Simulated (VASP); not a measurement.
A run of VASP 6.6.1 is set up as follows.

File INCAR:

```
  PREC = Accurate
  ENCUT = 520
  EDIFF = 1E-7
  ISMEAR = 0
  SIGMA = 0.02
  LREAL = F
  LASPH = T
  NELM = 100
  ALGO = Normal
  ISIF = 2
  LWAVE = F
  LCHARG = F
  GGA = PE
  IVDW = 12
  NBANDS = 35
```

Contents of KPOINTS:

```
regular mesh
0
Gamma
  12 12 4
```

Contents of POSCAR:

```
MoS2
1.0
    3.2122716446      0.0000000000      0.0000000000
   -1.6061358223      2.7819088481      0.0000000000
    0.0000000000      0.0000000000     12.0102482456
Mo S
2 4
Direct
    0.6666666667      0.3333333333      0.2500107565
    0.3333333333      0.6666666667      0.7499892435
    0.3333333333      0.6666666667      0.3786586737
    0.6666666667      0.3333333333      0.8786372439
    0.3333333333      0.6666666667      0.1213627561
    0.6666666667      0.3333333333      0.6213413263
```

Potentials or basis: VASP PAW PBE potentials, release 64 (Mo_sv, S).

Run with:

```bash
$ cat potpaw_PBE.64/Mo_sv/POTCAR potpaw_PBE.64/S/POTCAR > POTCAR
$ mpirun -np 1 vasp_std > vasp.out
```

Problem. Predict the largest force.

Solution. 0.012 eV/Å.

Problem. What does it give for the band gap on the k mesh?

Solution. 0.69 eV (least direct gap 1.49 eV).

Problem. Predict the pressure.

Solution. -3.6 GPa.

Problem. Estimate the dispersion energy per atom.

Solution. -0.423 eV.

Forces on the atoms (eV/Å):
```
Mo   0.000  0.000  0.000
Mo   0.000  0.000  0.000
S    0.000  0.000 -0.012
S    0.000  0.000 -0.012
S    0.000  0.000  0.012
S    0.000  0.000  0.012
```

Caveat: the stress differs along the axes, from -5 to -0 GPa. A k mesh can miss the band edges.

Run time: the PBE+D3(BJ) single point behind this (6 atoms in its input) took 2.6 min of wall time on one MPI rank of Intel Xeon Platinum 8124M (Skylake/Cascade Lake). The host was shared, so the time is rough.
